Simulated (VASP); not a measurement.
# ZrVOs3 (Pm-3m) in VASP: further runs

Runs on ZrVOs3. Level: r2SCAN. Tasks: single point, relaxation of cell and atoms.

Program: VASP 6.6.1. These are calculated values, not measurements. Logs are shortened: lines on timing, memory, paths and dates and some standing lists are left out, and cuts for length are marked.

## Step 1: The cell of the first run

It takes space group Pm-3m (No. 221, cubic). The conventional cell has a = 4.031 Å, b = 4.031 Å, c = 4.031 Å, α = 90.00°, β = 90.00°, γ = 90.00°. Within 3.8 Å of Zr (site symmetry m-3m) lie 12 Os at 2.85 Å and 8 V at 3.49 Å. V (site symmetry m-3m) has 6 Os at 2.02 Å within 2.7 Å. Os (site symmetry 4/mmm) has 2 V at 2.02 Å within 2.7 Å.

## Step 2: Single point, r2SCAN, collinear spin, ferromagnetic start

Contents of POSCAR:

```
ZrVOs3
1.0
    4.0306963755      0.0000000000      0.0000000000
    0.0000000000      4.0306963755      0.0000000000
    0.0000000000      0.0000000000      4.0306963755
Zr V Os
1 1 3
Direct
    0.0000000000      0.0000000000      0.0000000000
    0.5000000000      0.5000000000      0.5000000000
    0.0000000000      0.5000000000      0.5000000000
    0.5000000000      0.0000000000      0.5000000000
    0.5000000000      0.5000000000      0.0000000000
```

Contents of INCAR.step1:

```
ALGO = Normal
EDIFF = 1E-5
ENCUT = 620
GGA = PE
GGA_COMPAT = False
ISMEAR = 0
ISPIN = 2
LASPH = True
LCHARG = False
LMAXMIX = 4
LREAL = False
LWAVE = True
MAGMOM = 0 2 0 0 0
NBANDS = 48
NELM = 200
PREC = Accurate
SIGMA = 0.1
```

Contents of INCAR.step2:

```
ALGO = Normal
EDIFF = 1E-6
ENCUT = 620
GGA_COMPAT = False
ISIF = 2
ISMEAR = 0
ISPIN = 2
ISTART = 1
LASPH = True
LCHARG = True
LELF = True
LMAXMIX = 4
LMIXTAU = True
LORBIT = 11
LREAL = False
LVHAR = True
LWAVE = False
MAGMOM = 0 2 0 0 0
METAGGA = R2SCAN
NBANDS = 48
NELM = 200
PREC = Accurate
SIGMA = 0.1
```

Contents of KPOINTS:

```
k-points
0
Gamma
  4 4 4
```

Potentials or basis: VASP PAW PBE potentials, release 64 (Zr_sv, V_sv, Os_sv_GW).

The run is started by

```
$ cat potpaw_PBE.64/Zr_sv/POTCAR potpaw_PBE.64/V_sv/POTCAR potpaw_PBE.64/Os_sv_GW/POTCAR > POTCAR
$ cp INCAR.step1 INCAR
$ mpirun -np 1 vasp_std > vasp.out
$ cp INCAR.step2 INCAR
$ mpirun -np 1 vasp_std > vasp.out
```

OUTCAR:

```text
EDIFF = 1E-6
   ENCUT = 620
   ISIF = 2
   ISMEAR = 0
   ISPIN = 2
   ISTART = 1
   LASPH = True
   LORBIT = 11
   LREAL = False
   METAGGA = R2SCAN
   NELM = 200
   PREC = Accurate

 ion  position               nearest neighbor table
   1  0.000  0.000  0.000-   3 2.85   4 2.85   5 2.85   3 2.85   4 2.85   3 2.85   5 2.85   3 2.85
                             4 2.85   5 2.85   4 2.85   5 2.85
   2  0.500  0.500  0.500-   3 2.02   4 2.02   5 2.02   5 2.02   4 2.02   3 2.02
   3  0.000  0.500  0.500-   2 2.02   2 2.02   4 2.85   5 2.85   1 2.85   5 2.85   1 2.85   4 2.85
                             1 2.85   1 2.85   4 2.85   5 2.85   5 2.85   4 2.85
   4  0.500  0.000  0.500-   2 2.02   2 2.02   3 2.85   5 2.85   1 2.85   5 2.85   1 2.85   3 2.85
                             5 2.85   5 2.85   1 2.85   3 2.85   1 2.85   3 2.85
   5  0.500  0.500  0.000-   2 2.02   2 2.02   3 2.85   4 2.85   1 2.85   3 2.85   4 2.85   1 2.85
                             4 2.85   4 2.85   1 2.85   3 2.85   3 2.85   1 2.85

  LATTYP: Found a simple cubic cell.
 ALAT       =     4.0306963755

  Lattice vectors:

 A1 = (   4.0306963755,   0.0000000000,   0.0000000000)
 A2 = (   0.0000000000,   4.0306963755,   0.0000000000)
 A3 = (   0.0000000000,   0.0000000000,   4.0306963755)

Analysis of symmetry for initial positions (statically):
=====================================================================
 Subroutine PRICEL returns:
 Original cell was already a primitive cell.

 Routine SETGRP: Setting up the symmetry group for a
 simple cubic supercell.

 Subroutine GETGRP returns: Found 48 space group operations
 (whereof 48 operations were pure point group operations)
 out of a pool of 48 trial point group operations.

The static configuration has the point symmetry O_h .

Analysis of symmetry for dynamics (positions and initial velocities):
=====================================================================
 Subroutine PRICEL returns:
 Original cell was already a primitive cell.

 Routine SETGRP: Setting up the symmetry group for a
 simple cubic supercell.

 Subroutine GETGRP returns: Found 48 space group operations
 (whereof 48 operations were pure point group operations)
 out of a pool of 48 trial point group operations.

The dynamic configuration has the point symmetry O_h .

Analysis of structural, dynamic, and magnetic symmetry:
=====================================================================
 Subroutine PRICEL returns:
 Original cell was already a primitive cell.

 Routine SETGRP: Setting up the symmetry group for a
 simple cubic supercell.

 Subroutine GETGRP returns: Found 48 space group operations
[... 134 lines left out ...]

 number of electron      72.9999996 magnetization       0.0000093

 Free energy of the ion-electron system (eV)
  ---------------------------------------------------
  ext. energy  EPLUGINS =         0.00000000
  ---------------------------------------------------
  free energy    TOTEN  =      -188.22455890 eV

  energy without entropy =     -188.20518276  energy(sigma->0) =     -188.21487083

 E-fermi :  14.7197     XC(G=0): -15.5372

 val. band max:       14.6978721677   @ k =   0.2500   0.2500   0.0000
 cond. band min:      15.1183498942   @ k =   0.5000   0.5000   0.0000
 fundamental gap:      0.4204777265
 Fermi energy:        14.7196683650

 spin component 1

 k-point     1 :       0.0000    0.0000    0.0000
  band No.  band energies     occupation
      1     -73.6965      1.00000
      2     -73.6074      1.00000
      3     -73.6074      1.00000
      4     -52.7183      1.00000
      5     -36.0845      1.00000
      6     -34.1193      1.00000
[... 499 lines left out ...]
     47      17.4253      0.00000
     48      19.1361      0.00000
 Fermi energy:        14.7196683650

 spin component 2

 k-point     1 :       0.0000    0.0000    0.0000
  band No.  band energies     occupation
      1     -73.6965      1.00000
      2     -73.6074      1.00000
      3     -73.6074      1.00000
      4     -52.7183      1.00000
      5     -36.0845      1.00000
      6     -34.1193      1.00000
[... 499 lines left out ...]
     47      17.4253      0.00000
     48      19.1361      0.00000

------------------------ aborting loop because EDIFF is reached ----------------------------------------

  FORCE on cell =-STRESS in cart. coord.  units (eV):
  Direction    XX          YY          ZZ          XY          YZ          ZX
  --------------------------------------------------------------------------------------
  -------------------------------------------------------------------------------------
  Total       49.4583696     49.4583696     49.4583696     -0.0000000      0.0000000      0.0000000
  in kB     1210.0689679   1210.0689679   1210.0689679     -0.0000000      0.0000000      0.0000000
  external PRESSURE =    1210.0689679 kB  Pullay stress =       0.0000000 kB

 VOLUME and BASIS-vectors are now :
 -----------------------------------------------------------------------------
  energy-cutoff  :      620.00
  volume of cell :       65.48
      direct lattice vectors                 reciprocal lattice vectors
     4.030696375  0.000000000  0.000000000     0.248096087  0.000000000  0.000000000
     0.000000000  4.030696375  0.000000000     0.000000000  0.248096087  0.000000000
     0.000000000  0.000000000  4.030696375     0.000000000  0.000000000  0.248096087

 POSITION                                       TOTAL-FORCE (eV/Angst)
 -----------------------------------------------------------------------------------
      0.00000      0.00000      0.00000         0.000000      0.000000      0.000000
      2.01535      2.01535      2.01535         0.000000      0.000000      0.000000
      0.00000      2.01535      2.01535         0.000000      0.000000      0.000000
      2.01535      0.00000      2.01535         0.000000      0.000000      0.000000
      2.01535      2.01535      0.00000         0.000000      0.000000      0.000000
 -----------------------------------------------------------------------------------
    total drift:                                0.000000      0.000000      0.000000

  FREE ENERGIE OF THE ION-ELECTRON SYSTEM (eV)
  ---------------------------------------------------
  free  energy   TOTEN  =      -188.2245588954 eV

  energy  without entropy=     -188.2051827612  energy(sigma->0) =     -188.21487083

 total charge

# of ion       s       p       d       f       tot
--------------------------------------------------
    1        2.199   6.021   1.666   0.000   9.886
    2        2.581   6.749   4.513   0.000  13.843
    3        3.637   6.089   5.745   0.321  15.791
    4        3.637   6.089   5.745   0.321  15.791
    5        3.637   6.089   5.745   0.321  15.791
--------------------------------------------------
tot         15.690  31.036  23.413   0.963  71.103

 magnetization (x)

# of ion       s       p       d       f       tot
--------------------------------------------------
    1       -0.000  -0.000  -0.000   0.000  -0.000
    2       -0.000  -0.000  -0.000   0.000  -0.000
    3        0.000   0.000   0.000  -0.000   0.000
    4        0.000   0.000   0.000  -0.000   0.000
    5        0.000   0.000   0.000  -0.000   0.000
--------------------------------------------------
tot          0.000  -0.000   0.000  -0.000   0.000
```

OUTCAR.step1:

```text
EDIFF = 1E-5
   ENCUT = 620
   GGA = PE
   ISMEAR = 0
[... 1262 lines left out ...]
      2.01535      2.01535      2.01535         0.000000      0.000000      0.000000
      0.00000      2.01535      2.01535         0.000000      0.000000      0.000000
      2.01535      0.00000      2.01535         0.000000      0.000000      0.000000
      2.01535      2.01535      0.00000         0.000000      0.000000      0.000000
 -----------------------------------------------------------------------------------
    total drift:                                0.000000      0.000000      0.000000

  FREE ENERGIE OF THE ION-ELECTRON SYSTEM (eV)
  ---------------------------------------------------
  free  energy   TOTEN  =       -42.9475157162 eV

  energy  without entropy=      -42.9287548954  energy(sigma->0) =      -42.93813531
```

OSZICAR.step1:

```text
N       E                     dE             d eps       ncg     rms          rms(c)
DAV:   1     0.127358576441E+04    0.12736E+04   -0.50375E+04  1920   0.194E+03
DAV:   2     0.543440535294E+02   -0.12192E+04   -0.11756E+04  2088   0.613E+02
DAV:   3    -0.414542326694E+02   -0.95798E+02   -0.92145E+02  2328   0.187E+02
DAV:   4    -0.451576337270E+02   -0.37034E+01   -0.36838E+01  2944   0.304E+01
DAV:   5    -0.452026783046E+02   -0.45045E-01   -0.45023E-01  2288   0.293E+00    0.164E+02
DAV:   6    -0.450777675022E+02    0.12491E+00   -0.19757E+01  2440   0.318E+01    0.924E+01
DAV:   7    -0.540119113713E+02   -0.89341E+01   -0.45740E+01  2168   0.529E+01    0.514E+01
DAV:   8    -0.433928763217E+02    0.10619E+02   -0.54190E+01  2072   0.726E+01    0.138E+01
DAV:   9    -0.430494835234E+02    0.34339E+00   -0.28257E+00  2256   0.869E+00    0.913E+00
DAV:  10    -0.429524938536E+02    0.96990E-01   -0.24098E-01  2376   0.325E+00    0.606E+00
DAV:  11    -0.429625572185E+02   -0.10063E-01   -0.64106E-02  2664   0.144E+00    0.233E+00
DAV:  12    -0.429477006213E+02    0.14857E-01   -0.40583E-02  2224   0.142E+00    0.136E+00
DAV:  13    -0.429477342540E+02   -0.33633E-04   -0.22485E-03  2184   0.266E-01    0.530E-01
DAV:  14    -0.429475092845E+02    0.22497E-03   -0.52682E-04  2304   0.131E-01    0.176E-01
DAV:  15    -0.429475157162E+02   -0.64318E-05   -0.45613E-05  2088   0.398E-02
   1 F= -.42947516E+02 E0= -.42938135E+02  d E =-.187608E-01  mag=    -0.0001
```

Wall time 14 min (1 thread of AMD EPYC 7R43 (Zen 3), shared host); peak memory 0.25 GiB.

Results:

```
Free energy                                           : -188.2246 eV
Pressure                                              : 121.0 GPa
Net moment                                            : 0.00 μB per cell
Valence electrons inside the program's atomic spheres : Zr 9.89; V 13.84; Os 15.79
```

Levels at points of the mesh, in eV from the Fermi level:
Spin up:
| k point | band 34 | band 35 | band 36 | band 37 | band 38 | band 39 | band 40 | band 41 |
| --- | --- | --- | --- | --- | --- | --- | --- | --- |
| (0.00, 0.00, 0.00) | 1.37 | 1.37 | 1.65 | 1.82 | 1.82 | 1.82 | 2.67 | 2.67 |
| (0.50, 0.00, 0.00) | -1.87 | -1.44 | -1.38 | 0.73 | 0.73 | 1.37 | 2.04 | 2.09 |
| (0.50, 0.50, 0.00) | -1.85 | -1.58 | -1.58 | -0.80 | -0.11 | 0.40 | 1.00 | 1.00 |
| (0.50, 0.50, 0.50) | -1.95 | -1.95 | -0.16 | -0.16 | 0.98 | 1.10 | 1.10 | 1.10 |
Spin down:
| k point | band 34 | band 35 | band 36 | band 37 | band 38 | band 39 | band 40 | band 41 |
| --- | --- | --- | --- | --- | --- | --- | --- | --- |
| (0.00, 0.00, 0.00) | 1.37 | 1.37 | 1.65 | 1.82 | 1.82 | 1.82 | 2.67 | 2.67 |
| (0.50, 0.00, 0.00) | -1.87 | -1.44 | -1.38 | 0.73 | 0.73 | 1.37 | 2.04 | 2.09 |
| (0.50, 0.50, 0.00) | -1.85 | -1.58 | -1.58 | -0.80 | -0.11 | 0.40 | 1.00 | 1.00 |
| (0.50, 0.50, 0.50) | -1.95 | -1.95 | -0.16 | -0.16 | 0.98 | 1.10 | 1.10 | 1.10 |

Caveat: the k points lie up to 0.39 Å⁻¹ apart; atoms lie so close that the PAW spheres overlap strongly, which falsifies energies and pressures; the moments typed at the start vanished in this run; the PAW data sets were made with another functional, which shifts forces and pressure a little; spin-orbit coupling is left out, which moves the levels of the heavy elements.

## Step 3: Relaxation of cell and atoms, r2SCAN

POSCAR is that of step 2.

Contents of INCAR.step1:

```
SYSTEM = ZrVOs3
PREC = Accurate
ENCUT = 620
ISMEAR = 0
SIGMA = 0.1
LREAL = .FALSE.
LASPH = .TRUE.
NELM = 120
GGA = PE
ALGO = Normal
EDIFF = 1E-5
LWAVE = .TRUE.
LCHARG = .FALSE.
GGA_COMPAT = .FALSE.
IBRION = 2
ISIF = 3
EDIFFG = -0.005
NELMIN = 4
NSW = 100
```

Contents of INCAR.step2:

```
SYSTEM = ZrVOs3
PREC = Accurate
ENCUT = 620
EDIFF = 1E-7
ISMEAR = 0
SIGMA = 0.1
LREAL = .FALSE.
LASPH = .TRUE.
NELM = 120
ALGO = Normal
ISIF = 3
LWAVE = .FALSE.
LCHARG = .FALSE.
METAGGA = R2SCAN
LMIXTAU = .TRUE.
IBRION = 2
NSW = 90
EDIFFG = -0.04
ISTART = 1
GGA_COMPAT = .FALSE.
NELMIN = 4
```

Contents of KPOINTS:

```
Automatic mesh
0
G
  4 4 4
  0 0 0
```

Potentials or basis: VASP PAW PBE potentials, release 64 (Zr_sv, V_sv, Os_sv_GW).

The run is started by

```
$ cat potpaw_PBE.64/Zr_sv/POTCAR potpaw_PBE.64/V_sv/POTCAR potpaw_PBE.64/Os_sv_GW/POTCAR > POTCAR
$ cp INCAR.step1 INCAR
$ mpirun -np 1 vasp_std > vasp.out
$ cp INCAR.step2 INCAR
$ mpirun -np 1 vasp_std > vasp.out
```

Wall time 82 min (1 thread of Intel Xeon Platinum 8259CL at 2.50GHz (Skylake/Cascade Lake), shared host); peak memory 0.26 GiB.

Results (log left out):

- Free energy: -194.6709 eV
- Relaxed volume: 17.55 Å³/atom
- Relaxed cell: a = 4.443 Å, b = 4.443 Å, c = 4.443 Å, α = 90.00°, β = 90.00°, γ = 90.00°
- Space group after relaxing (to 0.1 Å): Pm-3m (No. 221)
- Pressure after relaxing: -0.2 GPa
- Band gap on the k mesh: zero (an odd number of electrons rules out a gap without spin polarisation)

Final structure:
```yaml
crystal:
  lattice:
    - [4.44339, 0.00000, 0.00000]
    - [0.00000, 4.44339, 0.00000]
    - [0.00000, 0.00000, 4.44339]
  atoms:
    - { symbol: Zr, position: [0.00000, 0.00000, 0.00000] }
    - { symbol: V, position: [0.50000, 0.50000, 0.50000] }
    - { symbol: Os, position: [0.00000, 0.50000, 0.50000] }
    - { symbol: Os, position: [0.50000, 0.00000, 0.50000] }
    - { symbol: Os, position: [0.50000, 0.50000, 0.00000] }
```

Levels at points of the mesh, in eV from the Fermi level:
```tsv
k point	band 34	band 35	band 36	band 37	band 38	band 39	band 40	band 41
(0.00, 0.00, 0.00)	0.78	0.78	0.98	0.98	0.98	0.98	1.70	1.70
(0.50, 0.00, 0.00)	-1.37	-1.37	-0.90	0.62	0.62	0.78	0.93	1.59
(0.50, 0.50, 0.00)	-1.67	-1.56	-1.17	-0.60	0.10	0.36	0.91	0.94
(0.50, 0.50, 0.50)	-1.32	-1.32	-0.48	-0.45	-0.45	0.65	0.65	1.53
```

Caveat: the k points lie up to 0.35 Å⁻¹ apart in the final cell, too coarse for converged energies and pressures of a metal; the volume moved by over 15 % at a fixed basis, so the end points are rough; the PAW data sets were made with another functional, which shifts forces and pressure a little; spin-orbit coupling is left out, which moves the levels of the heavy elements.

The gap in the log of VASP goes by the Fermi energy; the results here count the filled bands.